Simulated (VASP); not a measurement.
# BN (I-4m2) in VASP: single point with r2SCAN

Aim: the single point of BN with r2SCAN.

Everything below comes from runs of VASP 6.6.1. Logs are shortened: lines on timing, memory, paths and dates and some standing lists are left out, and cuts for length are marked.

### Step 1. The cell of the first run

It takes space group I-4m2 (No. 119, tetragonal). Conventional cell: a = 2.552 Å, b = 2.552 Å, c = 3.465 Å, α = 90.00°, β = 90.00°, γ = 90.00°. B (site symmetry -4m2) has 4 N at 1.54 Å within 2.1 Å. Within 2.1 Å of N (site symmetry -4m2) lie 4 B at 1.54 Å.

### Step 2. Single point, r2SCAN (strain +0.000 along x and y, -0.040 along z)

POSCAR reads:

```
BN
1.0
    0.0000000000      1.8048137551      1.7326212049
    1.8048137551      0.0000000000      1.7326212049
    1.8048137551      1.8048137551      0.0000000000
B N
1 1
Direct
    0.0000000000      0.0000000000      0.0000000000
    0.7500000000      0.7500000000      0.7500000000
```

INCAR.step1 reads:

```
PREC = Accurate
ENCUT = 1460
ISMEAR = 0
SIGMA = 0.05
LREAL = F
LASPH = T
NELM = 120
NBANDS = 11
GGA = PE
ALGO = Normal
EDIFF = 1E-5
LWAVE = T
LCHARG = F
GGA_COMPAT = F
```

INCAR.step2 reads:

```
PREC = Accurate
ENCUT = 1460
EDIFF = 1E-6
ISMEAR = 0
SIGMA = 0.05
LREAL = F
LASPH = T
NELM = 120
ALGO = Normal
ISIF = 2
LWAVE = F
LCHARG = T
METAGGA = R2SCAN
LMIXTAU = T
LELF = T
LVHAR = T
NBANDS = 11
ISTART = 1
GGA_COMPAT = F
```

KPOINTS reads:

```
Automatic mesh
0
Gamma
  12 12 12
```

Potentials or basis: VASP PAW PBE potentials, release 64 (B_h, N_h).

Run with:

```
cat potpaw_PBE.64/B_h/POTCAR potpaw_PBE.64/N_h/POTCAR > POTCAR
cp INCAR.step1 INCAR
mpirun -np 1 vasp_std > vasp.out
cp INCAR.step2 INCAR
mpirun -np 1 vasp_std > vasp.out
```

OUTCAR:

```text
PREC = Accurate
   ENCUT = 1460
   EDIFF = 1E-6
   ISMEAR = 0
   LREAL = F
   LASPH = T
   NELM = 120
   ISIF = 2
   METAGGA = R2SCAN
   ISTART = 1

 ion  position               nearest neighbor table
   1  0.000  0.000  0.000-
   2  0.750  0.750  0.750-

  LATTYP: Found a body centered tetragonal cell.
 ALAT       =     2.5523920900
 C/A-ratio  =     1.3576450199

  Lattice vectors:

 A1 = (   0.0000000000,  -1.8048137551,  -1.7326212049)
 A2 = (   0.0000000000,   1.8048137551,  -1.7326212049)
 A3 = (   1.8048137551,   0.0000000000,   1.7326212049)

Analysis of symmetry for initial positions (statically):
=====================================================================
 Subroutine PRICEL returns:
 Original cell was already a primitive cell.

 Routine SETGRP: Setting up the symmetry group for a
 body centered tetragonal supercell.

 Subroutine GETGRP returns: Found  8 space group operations
 (whereof  8 operations were pure point group operations)
 out of a pool of 16 trial point group operations.

The static configuration has the point symmetry D_2d.

Analysis of symmetry for dynamics (positions and initial velocities):
=====================================================================
 Subroutine PRICEL returns:
 Original cell was already a primitive cell.

 Routine SETGRP: Setting up the symmetry group for a
 body centered tetragonal supercell.

 Subroutine GETGRP returns: Found  8 space group operations
 (whereof  8 operations were pure point group operations)
 out of a pool of 16 trial point group operations.

The dynamic configuration has the point symmetry D_2d.

 Subroutine INISYM returns: Found  8 space group operations
 (whereof  8 operations are pure point group operations),
 and found     1 'primitive' translations

----------------------------------------------------------------------------------------

                                     Primitive cell

  volume of cell :      11.2875

  direct lattice vectors                    reciprocal lattice vectors
     0.000000000  1.804813755  1.732621205    -0.277036896  0.277036896  0.288580100
     1.804813755  0.000000000  1.732621205     0.277036896 -0.277036896  0.288580100
     1.804813755  1.804813755  0.000000000     0.277036896  0.277036896 -0.288580100

  length of vectors
     2.501865090  2.501865090  2.552392090     0.486597736  0.486597736  0.486597736

  position of ions in fractional coordinates (direct lattice)
     0.000000000  0.000000000  0.000000000
     0.750000000  0.750000000  0.750000000

  ion indices of the primitive-cell ions
   primitive index   ion index
                 1           1
                 2           2

----------------------------------------------------------------------------------------

 KPOINTS: Automatic mesh

Automatic generation of k-mesh.
 Grid dimensions read from file:
 generate k-points for:   12   12   12

 Generating k-lattice:

  Cartesian coordinates                     Fractional coordinates (reciprocal lattice)
    -0.023086408  0.023086408  0.024048342     0.083333333  0.000000000  0.000000000
     0.023086408 -0.023086408  0.024048342     0.000000000  0.083333333  0.000000000
     0.023086408  0.023086408 -0.024048342     0.000000000  0.000000000  0.083333333

  Length of vectors
     0.040549811  0.040549811  0.040549811

  Shift w.r.t. Gamma in fractional coordinates (k-lattice)
     0.000000000  0.000000000  0.000000000

 Subroutine IBZKPT returns following result:
 ===========================================

 Found    163 irreducible k-points:

 Following reciprocal coordinates:
            Coordinates               Weight
  0.000000  0.000000  0.000000      1.000000
  0.083333 -0.000000  0.000000      8.000000
  0.166667  0.000000  0.000000      8.000000
  0.250000  0.000000  0.000000      8.000000
  0.333333  0.000000  0.000000      8.000000
  0.416667 -0.000000  0.000000      8.000000
[... 16 lines left out ...]
  0.500000  0.166667  0.000000      8.000000
 -0.416667  0.166667  0.000000      8.000000
 [... further k-points ...]
   k-points           NKPTS =    163   k-points in BZ     NKDIM =    163   number of bands    NBANDS=     11
   number of dos      NEDOS =    301   number of ions     NIONS =      2
   total plane-waves  NPLWV =  32768
   dimension x,y,z NGX =    32 NGY =   32 NGZ =   32
   dimension x,y,z NGXF=    64 NGYF=   64 NGZF=   64
   ions per type =               1   1
   NGX,Y,Z   is equivalent  to a cutoff of  21.26, 21.26, 20.84 a.u.
   NGXF,Y,Z  is equivalent  to a cutoff of  42.53, 42.53, 41.69 a.u.
 SYSTEM =  unknown system
   PREC   = accura    normal or accurate (medium, high low for compatibility)
   ISTART =      1    job   : 0-new  1-cont  2-samecut
   ICHARG =      0    charge: 1-file 2-atom 10-const
   ISPIN  =      1    spin polarized calculation?
   LNONCOLLINEAR =      F non collinear calculations
   LSORBIT =      F    spin-orbit coupling
   LASPH  =      T    aspherical Exc in radial PAW
   ENCUT  = 1460.0 eV 107.31 Ry   10.36 a.u.   7.79  7.79  7.95*2*pi/ulx,y,z
   NELM   =    120;   NELMIN=  2; NELMDL=  0     # of ELM steps
   EDIFF  = 0.1E-05   stopping-criterion for ELM
   LREAL  =      F    real-space projection
   EDIFFG = 0.1E-04   stopping-criterion for IOM
   NSW    =      0    number of steps for IOM
   IBRION =     -1    ionic relax: 0-MD 1-quasi-New 2-CG
   NFREE  =      0    steps in history (QN), initial steepest desc. (CG)
   ISIF   =      2    stress and relaxation
   ISYM   =      2    0-nonsym 1-usesym 2-fastsym
   POTIM  = 0.5000    time-step for ionic-motion
   TEBEG  =    0.0;   TEEND  =   0.0 temperature during run
   PSTRESS=    0.0 pullay stress
   NELECT =       8.0000    total number of electrons
   NUPDOWN=      -1.0000    fix difference up-down
   EMIN   =  10.00;   EMAX   =-10.00  energy-range for DOS
   EFERMI =   0.00;   METHOD = LEGACY
   ISMEAR =     0;   SIGMA  =   0.05  broadening in eV -4-tet -1-fermi 0-gaus
   EFERMI_NEDOS =   21; number of points for ismear=-14 and -15
   IALGO  =     38    algorithm
   IMIX   =      4    mixing-type and parameters
     AMIX     =   0.40;   BMIX     =  1.00
     AMIX_MAG =   1.60;   BMIX_MAG =  1.00
  volume/ion in A,a.u.               =       5.64        38.09
  Fermi-wavevector in a.u.,A,eV,Ry     =   1.459616  2.758275 28.986935  2.130480
  Thomas-Fermi vector in A             =   2.576162
   LORBIT       =      0    0 simple, 1 ext, 2 COOP (PROOUT), +10 PAW based schemes
   METAGGA = R2SCAN    functional components
   LHFCALC =     F    Hartree Fock is set to
   AEXX    =    0.0000 exact exchange contribution
   IVDW    =     0    specifies the selected vdW correction
   LEPSILON=     F    determine dielectric tensor
   LRPA    =     F    only Hartree local field effects (RPA)
 non-spin polarized calculation
 Gauss-broadening in eV      SIGMA  =   0.05
  energy-cutoff  :     1460.00
  volume of cell :       11.29
 maximum number of plane-waves:      1452
   NGX = 15   NGY = 15   NGZ = 15

 number of electron       8.0000000 magnetization

 Free energy of the ion-electron system (eV)
  ---------------------------------------------------
  ext. energy  EPLUGINS =         0.00000000
  ---------------------------------------------------
  free energy    TOTEN  =       -19.15467699 eV

  energy without entropy =      -19.15467699  energy(sigma->0) =      -19.15467699

 E-fermi :  10.0993     XC(G=0): -14.0026

 val. band max:        9.8331140196   @ k =   0.0000   0.0000   0.0000
 cond. band min:      14.1302015361   @ k =   0.5000   0.5000   0.0000
 fundamental gap:      4.2970875165
 Fermi energy:        10.0992708982

 k-point     1 :       0.0000    0.0000    0.0000
  band No.  band energies     occupation
      1     -12.2447      2.00000
      2       9.4387      2.00000
      3       9.4387      2.00000
      4       9.8331      2.00000
      5      19.1636      0.00000
      6      19.4627      0.00000
      7      19.4627      0.00000
      8      21.4172      0.00000
      9      36.6351      0.00000
     10      37.7426      0.00000
     11      39.2816      0.00000

 k-point     2 :       0.0833   -0.0000    0.0000
  band No.  band energies     occupation
      1     -12.0631      2.00000
      2       8.5648      2.00000
      3       9.2263      2.00000
      4       9.5538      2.00000
      5      19.3789      0.00000
      6      19.7549      0.00000
      7      19.8280      0.00000
      8      21.9756      0.00000
      9      35.8762      0.00000
     10      36.2081      0.00000
     11      37.2758      0.00000

 k-point     3 :       0.1667    0.0000    0.0000
  band No.  band energies     occupation
      1     -11.5252      2.00000
      2       6.3316      2.00000
      3       8.7088      2.00000
      4       9.0992      2.00000
      5      19.7997      0.00000
      6      20.4056      0.00000
      7      20.5411      0.00000
      8      23.3512      0.00000
      9      34.4542      0.00000
     10      35.0289      0.00000
     11      36.1139      0.00000

 k-point     4 :       0.2500    0.0000    0.0000
  band No.  band energies     occupation
      1     -10.6563      2.00000
      2       3.6788      2.00000
      3       8.1093      2.00000
      4       8.5966      2.00000
      5      20.1346      0.00000
      6      20.9537      0.00000
      7      21.2965      0.00000
      8      24.7674      0.00000
      9      34.3393      0.00000
     10      34.4410      0.00000
     11      35.5635      0.00000
[... 239 lines left out ...]
 k-point    22 :       0.4167    0.1667    0.0000
  band No.  band energies     occupation
      1      -8.4492      2.00000
      2       0.6592      2.00000
      3       6.0413      2.00000
      4       6.5404      2.00000
      5      18.6008      0.00000
      6      23.6239      0.00000
      7      23.6513      0.00000
      8      24.4530      0.00000
      9      32.1232      0.00000
     10      38.5899      0.00000
     11      40.0450      0.00000

 k-point    23 :       0.5000    0.1667    0.0000
  band No.  band energies     occupation
      1      -7.4449      2.00000
      2      -0.9610      2.00000
      3       5.9438      2.00000
      4       6.0956      2.00000
      5      18.9048      0.00000
      6      23.3075      0.00000
      7      23.6356      0.00000
      8      25.9883      0.00000
      9      32.2886      0.00000
     10      38.7061      0.00000
     11      39.3333      0.00000

 k-point    24 :      -0.4167    0.1667    0.0000
  band No.  band energies     occupation
      1      -7.3400      2.00000
      2      -1.1235      2.00000
      3       5.4993      2.00000
      4       6.4270      2.00000
      5      19.3196      0.00000
      6      22.9062      0.00000
      7      23.5001      0.00000
      8      27.0559      0.00000
      9      32.2267      0.00000
     10      36.7224      0.00000
     11      38.8006      0.00000

 [... further k-points ...]

------------------------ aborting loop because EDIFF is reached ----------------------------------------

  FORCE on cell =-STRESS in cart. coord.  units (eV):
  Direction    XX          YY          ZZ          XY          YZ          ZX
  --------------------------------------------------------------------------------------
  -------------------------------------------------------------------------------------
  Total        0.5678828      0.5678828      2.3956558      0.0000000      0.0000000      0.0000000
  in kB       80.6066551     80.6066551    340.0451636      0.0000000      0.0000000      0.0000000
  external PRESSURE =     167.0861579 kB  Pullay stress =       0.0000000 kB

 VOLUME and BASIS-vectors are now :
 -----------------------------------------------------------------------------
  energy-cutoff  :     1460.00
  volume of cell :       11.29
      direct lattice vectors                 reciprocal lattice vectors
     0.000000000  1.804813755  1.732621205    -0.277036896  0.277036896  0.288580100
     1.804813755  0.000000000  1.732621205     0.277036896 -0.277036896  0.288580100
     1.804813755  1.804813755  0.000000000     0.277036896  0.277036896 -0.288580100

 POSITION                                       TOTAL-FORCE (eV/Angst)
 -----------------------------------------------------------------------------------
      0.00000      0.00000      0.00000        -0.000000     -0.000000     -0.000000
      2.70722      2.70722      2.59893         0.000000      0.000000      0.000000
 -----------------------------------------------------------------------------------
    total drift:                                0.000000      0.000000     -0.000000

  FREE ENERGIE OF THE ION-ELECTRON SYSTEM (eV)
  ---------------------------------------------------
  free  energy   TOTEN  =       -19.1546769883 eV

  energy  without entropy=      -19.1546769883  energy(sigma->0) =      -19.15467699
```

Wall time 3 min (1 thread of Intel Xeon Platinum 8259CL at 2.50GHz (Skylake/Cascade Lake), shared host); peak memory 0.24 GiB.

Results:

* Free energy: -19.1547 eV
* Pressure: 16.7 GPa
* Band gap on the k mesh: 4.30 eV (least direct gap 9.33 eV)

Stress tensor (GPa, compression positive):
```
 8.06  0.00  0.00
 0.00  8.06  0.00
 0.00  0.00 34.00
```

Caveat: the cell differs from its parent crystal (strain +0.000 along x and y, -0.040 along z); the stress differs along the axes, from 8 to 34 GPa; the PAW data sets were made with another functional, which shifts forces and pressure a little.
